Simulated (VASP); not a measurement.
# Mg9O8 (a cell with a defect) in VASP: further runs

Mg9O8 (a cell with a defect) is run at these levels: PBE+D3(BJ); tasks: single point.

Everything below comes from runs of VASP 6.6.1. Logs are shortened: lines on timing, memory, paths and dates and some standing lists are left out, and cuts for length are marked.

### 1 The cell of the first run

The cell holds a defect, 17 atoms: a = 5.481 Å, b = 5.481 Å, c = 5.481 Å, α = 60.00°, β = 60.00°, γ = 60.00°.

### 2 Single point, PBE+D3(BJ)

File INCAR:

```
SYSTEM = Mg9O8
  PREC = Accurate
  ENCUT = 520
  EDIFF = 1E-6
  ISMEAR = 0
  SIGMA = 0.02
  LREAL = .False.
  LASPH = .True.
  NELM = 120
  ALGO = Normal
  ISIF = 2
  LWAVE = .False.
  LCHARG = .False.
  GGA = PE
  IVDW = 12
  NBANDS = 47
  GGA_COMPAT = .False.
```

File KPOINTS:

```
Automatic mesh
0
Gamma
  2 2 2
  0 0 0
```

File POSCAR:

```
Mg9O8
1.0
    0.0000000000      3.8760000000      3.8760000000
    3.8760000000      0.0000000000      3.8760000000
    3.8760000000      3.8760000000      0.0000000000
Mg O
9 8
Direct
    0.0076809856     -0.0092008514      0.0085357327
   -0.0233071465      0.0733982198      0.4729668473
   -0.0183832559      0.4841237100      0.0481213880
   -0.0223294634      0.4757352941      0.4740420537
    0.5017383901      0.0053924149     -0.0017912797
    0.5121584107     -0.0091418989      0.5040108359
    0.5019985810      0.4903605521     -0.0017903767
    0.5517438080      0.4840500516      0.4779496904
    0.1067674149      0.6456180341      0.6031874355
    0.2811509288      0.2364894221      0.2430343137
    0.2538499742      0.2484095717      0.7502256192
    0.2906793086      0.7412680599      0.2210977812
    0.2549593653      0.7449183437      0.7512916667
    0.7402973426      0.2452392931      0.2365354747
    0.7466989164      0.2364213106      0.7774868421
    0.7404558824      0.7755356037      0.2369094427
    0.7246638287      0.7414592363      0.7869845201
```

Potentials or basis: VASP PAW PBE potentials, release 64 (Mg, O).

Started as:

```sh
cat potpaw_PBE.64/Mg/POTCAR potpaw_PBE.64/O/POTCAR > POTCAR
mpirun -np 1 vasp_std > vasp.out
```

OUTCAR:

```text
SYSTEM = Mg9O8
   PREC = Accurate
   ENCUT = 520
   EDIFF = 1E-6
   ISMEAR = 0
   LREAL = .False.
   LASPH = .True.
   NELM = 120
   ISIF = 2
   GGA = PE
   IVDW = 12
 IVDW          = 12

 ion  position               nearest neighbor table
   1  0.008  0.991  0.009-  14 1.88  16 1.88  15 1.91  12 1.93  13 1.95  11 1.95   4 2.71   2 2.71
                             6 2.72   5 2.72   7 2.73   3 2.75   3 2.75   7 2.76   5 2.76   6 2.77
   2  0.977  0.073  0.473-  10 1.85  15 1.85  14 1.87   9 1.92  13 2.17   4 2.21  17 2.28  12 2.28
                             3 2.29   8 2.29   1 2.71   6 2.71   5 2.76   5 2.76   6 2.82   1 2.82
   3  0.982  0.484  0.048-  16 1.88  14 1.88  10 1.94   9 1.99  17 2.01  11 2.08  13 2.08   2 2.29
                             4 2.30   8 2.36   7 2.74   1 2.75   5 2.75   1 2.75   5 2.75   7 2.76
   4  0.978  0.476  0.474-  10 1.86  15 1.86  16 1.87   9 1.92  11 2.16   2 2.21  12 2.26  17 2.26
                             3 2.30   8 2.30   1 2.71   6 2.71   7 2.75   7 2.76   6 2.82   1 2.82
   5  0.502  0.005  0.998-  10 1.85  15 1.85  17 1.85  12 1.85  16 1.85  11 1.92   7 2.66   1 2.72
                             6 2.72   3 2.75   8 2.75   8 2.75   3 2.75   2 2.76   2 2.76   6 2.76
   6  0.512  0.991  0.504-  16 1.88  14 1.88  10 1.91  17 1.93  13 1.95  11 1.95   4 2.71   2 2.71
                             1 2.72   5 2.72   7 2.73   8 2.75   8 2.75   7 2.76   5 2.76   1 2.77
   7  0.502  0.490  0.998-  15 1.84  10 1.84  17 1.84  12 1.84  14 1.85  13 1.92   5 2.66   6 2.73
                             1 2.73   8 2.74   3 2.74   4 2.75   4 2.76   1 2.76   6 2.76   8 2.76
   8  0.552  0.484  0.478-  16 1.88  14 1.88  15 1.94   9 1.99  12 2.01  11 2.08  13 2.08   2 2.29
                             4 2.30   3 2.36   7 2.74   6 2.75   5 2.75   6 2.75   5 2.75   7 2.76
   9  0.107  0.646  0.603-  17 1.73  12 1.73  13 1.78  11 1.78   2 1.92   4 1.92   3 1.99   8 1.99
                             6 3.01   1 3.01   5 3.18   5 3.18   7 3.19   7 3.20   1 3.28   6 3.28
  10  0.281  0.236  0.243-   7 1.84   5 1.85   2 1.85   4 1.86   6 1.91   3 1.94
  11  0.254  0.248  0.750-   9 1.78   5 1.92   6 1.95   1 1.95   8 2.08   3 2.08   4 2.16
  12  0.291  0.741  0.221-   9 1.73   7 1.84   5 1.85   1 1.93   8 2.01   4 2.26   2 2.28
  13  0.255  0.745  0.751-   9 1.78   7 1.92   1 1.95   6 1.95   3 2.08   8 2.08   2 2.17
  14  0.740  0.245  0.237-   7 1.85   2 1.87   1 1.88   6 1.88   8 1.88   3 1.88
  15  0.747  0.236  0.777-   7 1.84   5 1.85   2 1.85   4 1.86   1 1.91   8 1.94
  16  0.740  0.776  0.237-   5 1.85   4 1.87   6 1.88   1 1.88   3 1.88   8 1.88
  17  0.725  0.741  0.787-   9 1.73   7 1.84   5 1.85   6 1.93   3 2.01   4 2.26   2 2.28

  LATTYP: Found a face centered cubic cell.
 ALAT       =     7.7520000000

  Lattice vectors:

 A1 = (   0.0000000000,   3.8760000000,   3.8760000000)
 A2 = (   3.8760000000,   0.0000000000,   3.8760000000)
 A3 = (   3.8760000000,   3.8760000000,   0.0000000000)

Analysis of symmetry for initial positions (statically):
=====================================================================
 Subroutine PRICEL returns:
 Original cell was already a primitive cell.

 Routine SETGRP: Setting up the symmetry group for a
 face centered cubic supercell.

 Subroutine GETGRP returns: Found  1 space group operations
 (whereof  1 operations were pure point group operations)
 out of a pool of 48 trial point group operations.

The static configuration has the point symmetry C_1 .

Analysis of symmetry for dynamics (positions and initial velocities):
=====================================================================
 Subroutine PRICEL returns:
 Original cell was already a primitive cell.

 Routine SETGRP: Setting up the symmetry group for a
 face centered cubic supercell.

 Subroutine GETGRP returns: Found  1 space group operations
 (whereof  1 operations were pure point group operations)
 out of a pool of 48 trial point group operations.

The dynamic configuration has the point symmetry C_1 .

 Subroutine INISYM returns: Found  1 space group operations
 (whereof  1 operations are pure point group operations),
 and found     1 'primitive' translations

----------------------------------------------------------------------------------------

                                     Primitive cell

  volume of cell :     116.4612

  direct lattice vectors                    reciprocal lattice vectors
     0.000000000  3.876000000  3.876000000    -0.128998968  0.128998968  0.128998968
     3.876000000  0.000000000  3.876000000     0.128998968 -0.128998968  0.128998968
     3.876000000  3.876000000  0.000000000     0.128998968  0.128998968 -0.128998968

  length of vectors
     5.481491768  5.481491768  5.481491768     0.223432767  0.223432767  0.223432767

[... 52 lines left out ...]
     0.064499484  0.064499484 -0.064499484     0.000000000  0.000000000  0.500000000

  Length of vectors
     0.111716383  0.111716383  0.111716383

  Shift w.r.t. Gamma in fractional coordinates (k-lattice)
     0.000000000  0.000000000  0.000000000

 Subroutine IBZKPT returns following result:
 ===========================================

 Found      8 irreducible k-points:

 Following reciprocal coordinates:
            Coordinates               Weight
  0.000000  0.000000  0.000000      1.000000
  0.500000  0.000000  0.000000      1.000000
  0.000000  0.500000  0.000000      1.000000
  0.000000  0.000000  0.500000      1.000000
  0.500000  0.500000  0.500000      1.000000
  0.500000  0.500000  0.000000      1.000000
  0.000000  0.500000  0.500000      1.000000
  0.500000  0.000000  0.500000      1.000000
   k-points           NKPTS =      8   k-points in BZ     NKDIM =      8   number of bands    NBANDS=     47
   number of dos      NEDOS =    301   number of ions     NIONS =     17
   total plane-waves  NPLWV =  74088
   dimension x,y,z NGX =    42 NGY =   42 NGZ =   42
   dimension x,y,z NGXF=    84 NGYF=   84 NGZF=   84
   ions per type =               9   8
   NGX,Y,Z   is equivalent  to a cutoff of  12.74, 12.74, 12.74 a.u.
   NGXF,Y,Z  is equivalent  to a cutoff of  25.48, 25.48, 25.48 a.u.
 SYSTEM =  Mg9O8
   PREC   = accura    normal or accurate (medium, high low for compatibility)
   ISTART =      0    job   : 0-new  1-cont  2-samecut
   ICHARG =      2    charge: 1-file 2-atom 10-const
   ISPIN  =      1    spin polarized calculation?
   LNONCOLLINEAR =      F non collinear calculations
   LSORBIT =      F    spin-orbit coupling
   LASPH  =      T    aspherical Exc in radial PAW
   ENCUT  =  520.0 eV  38.22 Ry    6.18 a.u.  10.19 10.19 10.19*2*pi/ulx,y,z
   NELM   =    120;   NELMIN=  2; NELMDL= -5     # of ELM steps
   EDIFF  = 0.1E-05   stopping-criterion for ELM
   LREAL  =      F    real-space projection
   EDIFFG = 0.1E-04   stopping-criterion for IOM
   NSW    =      0    number of steps for IOM
   IBRION =     -1    ionic relax: 0-MD 1-quasi-New 2-CG
   NFREE  =      0    steps in history (QN), initial steepest desc. (CG)
   ISIF   =      2    stress and relaxation
   ISYM   =      2    0-nonsym 1-usesym 2-fastsym
   POTIM  = 0.5000    time-step for ionic-motion
   TEBEG  =    0.0;   TEEND  =   0.0 temperature during run
   PSTRESS=    0.0 pullay stress
   NELECT =      66.0000    total number of electrons
   NUPDOWN=      -1.0000    fix difference up-down
   EMIN   =  10.00;   EMAX   =-10.00  energy-range for DOS
   EFERMI =   0.00;   METHOD = LEGACY
   ISMEAR =     0;   SIGMA  =   0.02  broadening in eV -4-tet -1-fermi 0-gaus
   EFERMI_NEDOS =   21; number of points for ismear=-14 and -15
   IALGO  =     38    algorithm
   IMIX   =      4    mixing-type and parameters
     AMIX     =   0.40;   BMIX     =  1.00
     AMIX_MAG =   1.60;   BMIX_MAG =  1.00
  volume/ion in A,a.u.               =       6.85        46.23
  Fermi-wavevector in a.u.,A,eV,Ry     =   1.354760  2.560125 24.971789  1.835375
  Thomas-Fermi vector in A             =   2.481905
   LORBIT       =      0    0 simple, 1 ext, 2 COOP (PROOUT), +10 PAW based schemes
   GGA     = PE    functional components
   LHFCALC =     F    Hartree Fock is set to
   AEXX    =    0.0000 exact exchange contribution
   IVDW    =    12    specifies the selected vdW correction
   LEPSILON=     F    determine dielectric tensor
   LRPA    =     F    only Hartree local field effects (RPA)
 non-spin polarized calculation
 Gauss-broadening in eV      SIGMA  =   0.02
  energy-cutoff  :      520.00
  volume of cell :      116.46
 maximum number of plane-waves:      3142
 NGX is ok and might be reduce to    42

 number of electron      65.9999997 magnetization

 Free energy of the ion-electron system (eV)
  ---------------------------------------------------
  ext. energy  EPLUGINS =         0.00000000
  ---------------------------------------------------
  free energy    TOTEN  =       -64.43484705 eV

  energy without entropy =      -64.43385898  energy(sigma->0) =      -64.43435301

 E-fermi :  14.4989     XC(G=0): -12.7052

 val. band max:       14.4776523878   @ k =   0.0000   0.5000   0.0000
 cond. band min:      14.5196806647   @ k =   0.0000   0.0000   0.0000
 fundamental gap:      0.0420282769
 Fermi energy:        14.4989423614

 k-point     1 :       0.0000    0.0000    0.0000
  band No.  band energies     occupation
      1     -12.9831      2.00000
      2     -11.2852      2.00000
      3     -11.1110      2.00000
      4     -10.8186      2.00000
      5     -10.7011      2.00000
      6     -10.3770      2.00000
[... 373 lines left out ...]
     44      19.1805      0.00000
     45      19.4441      0.00000
 [bands above 45 left out]

------------------------ aborting loop because EDIFF is reached ----------------------------------------

 Edisp (eV)   -7.31710

 E8    (eV) :    -2.9109

  FORCE on cell =-STRESS in cart. coord.  units (eV):
  Direction    XX          YY          ZZ          XY          YZ          ZX
  --------------------------------------------------------------------------------------
  -------------------------------------------------------------------------------------
  Total      98.66977    90.02914    98.63294    -0.14752    -0.15025    -0.33319
  in kB    1357.41738  1238.54664  1356.91063    -2.02943    -2.06700    -4.58382
  external pressure =     1317.62 kB  Pullay stress =        0.00 kB

 VOLUME and BASIS-vectors are now :
 -----------------------------------------------------------------------------
  energy-cutoff  :      520.00
  volume of cell :      116.46
      direct lattice vectors                 reciprocal lattice vectors
     0.000000000  3.876000000  3.876000000    -0.128998968  0.128998968  0.128998968
     3.876000000  0.000000000  3.876000000     0.128998968 -0.128998968  0.128998968
     3.876000000  3.876000000  0.000000000     0.128998968  0.128998968 -0.128998968

 POSITION                                       TOTAL-FORCE (eV/Angst)
 -----------------------------------------------------------------------------------
      3.87342      0.06286      3.87011         0.008604      0.001912     -0.010142
      2.11771      5.61888      4.07015        -0.116773      0.091191     -0.119806
      2.06298      3.99127      5.68121        -0.028874     -0.054590      0.031571
      3.68134      5.62684      5.63340         0.121843      0.091746      0.121262
      3.88996      5.81379      1.96564        -0.009792      0.008431     -0.005340
      5.79411      3.93867      5.82569        -0.009247      0.002946      0.010515
[... 9 lines left out ...]
      3.92424      3.78827      5.87598        -0.040173      0.026287     -0.036175
      5.92425      5.85915      5.68269         0.056670     -0.045448     -0.061082
 -----------------------------------------------------------------------------------
    total drift:                                0.000485     -0.000260      0.000411

  FREE ENERGIE OF THE ION-ELECTRON SYSTEM (eV)
  ---------------------------------------------------
  free  energy   TOTEN  =       -71.7519508038 eV

  energy  without entropy=      -71.7509627342  energy(sigma->0) =      -71.75145677
```

It took 2.1 min on 1 thread of Intel Xeon 8481C, shared host; peak memory 0.26 GiB.

What came out:

```
Free energy                : -71.7520 eV
Pressure                   : 131.8 GPa
Largest force              : 0.195 eV/Å
Band gap on the k mesh     : zero (bands 33 and 34 overlap by 1.07 eV)
Dispersion energy per atom : -0.430 eV
```

Forces in eV/Å, atoms in the order of the input:
```
Mg   0.009  0.002 -0.010
Mg  -0.117  0.091 -0.120
Mg  -0.029 -0.055  0.032
Mg   0.122  0.092  0.121
Mg  -0.010  0.008 -0.005
Mg  -0.009  0.003  0.011
Mg   0.007  0.008  0.003
Mg   0.033 -0.050 -0.028
Mg  -0.001 -0.078 -0.002
O    0.033 -0.043 -0.043
O   -0.046  0.044 -0.046
O   -0.061 -0.051  0.059
O    0.049  0.049  0.048
O    0.048  0.042  0.045
O   -0.044 -0.043  0.032
O   -0.040  0.026 -0.036
O    0.057 -0.045 -0.061
```

Stress tensor (GPa, compression positive):
```
135.74  -0.20  -0.46
 -0.20 123.85  -0.21
 -0.46  -0.21 135.69
```

Caveat: the k points lie up to 0.70 Å⁻¹ apart, too coarse for converged energies and pressures of a metal.

[end of part 1 of 2]

The gap in the log of VASP goes by the Fermi energy; the results here count the filled bands.